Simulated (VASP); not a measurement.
Here is a VASP 6.6.1 calculation.

INCAR

```
SYSTEM = HfS2
ALGO     = Normal         ! electronic algorithm
DIPOL    = 0.5 0.5 0.388
EDIFF    = 1E-6           ! SCF threshold, eV
ENCUT    = 400            ! plane-wave cutoff, eV
GGA      = PE             ! functional
GGA_COMPAT= .FALSE.      
IDIPOL   = 3            
ISIF     = 2              ! what is computed and relaxed
ISMEAR   = 0              ! smearing method
IVDW     = 12             ! dispersion correction
LASPH    = .TRUE.         ! aspherical terms in the spheres
LCHARG   = .FALSE.        ! write CHGCAR
LDIPOL   = .TRUE.       
LREAL    = .FALSE.        ! projectors in reciprocal space
LWAVE    = .FALSE.        ! write WAVECAR
NBANDS   = 31             ! bands
NELM     = 120            ! most SCF steps
NELMDL   = -8           
PREC     = Accurate       ! precision mode
SIGMA    = 0.05           ! smearing width, eV
```

KPOINTS

```
k-points
0
G
  9 9 1
  0 0 0
```

File POSCAR:

```
HfS2
1.0
    3.6183553018      0.0000000000      0.0000000000
   -1.8091776509      3.1335876113      0.0000000000
    0.0000000000      0.0000000000     23.3218276979
Hf S
2 4
Direct
    0.0000000000      0.0000000000      0.2553597858
    0.3333333333      0.6666666667      0.5212443437
    0.3333333333      0.6666666667      0.3177672841
    0.6666666667      0.3333333333      0.1929522874
    0.6666666667      1.3333333333      0.5836518421
    1.0000000000      1.0000000000      0.4588368454
```

Potentials or basis: VASP PAW PBE potentials, release 64 (Hf_pv, S).

The run is started by

```sh
$ cat potpaw_PBE.64/Hf_pv/POTCAR potpaw_PBE.64/S/POTCAR > POTCAR
$ mpirun -np 1 vasp_std > vasp.out
```

Problem. Predict the dispersion energy per atom.

Solution. -0.269 eV.

Problem. Predict the largest force.

Solution. 0.075 eV/Å.

Forces on the atoms (eV/Å):
```
Hf   0.000  0.000  0.042
Hf   0.000  0.000 -0.042
S    0.000  0.000 -0.036
S    0.000  0.000  0.075
S    0.000  0.000 -0.075
S    0.000  0.000  0.036
```

Caveat: the cell differs from its parent crystal (layers slid over each other).

Time and hardware: the PBE+D3(BJ) single point behind this (6 atoms in its input) took 2.7 min of wall time on one MPI rank of Intel Xeon 8259CL. The host was shared, so the time is rough.
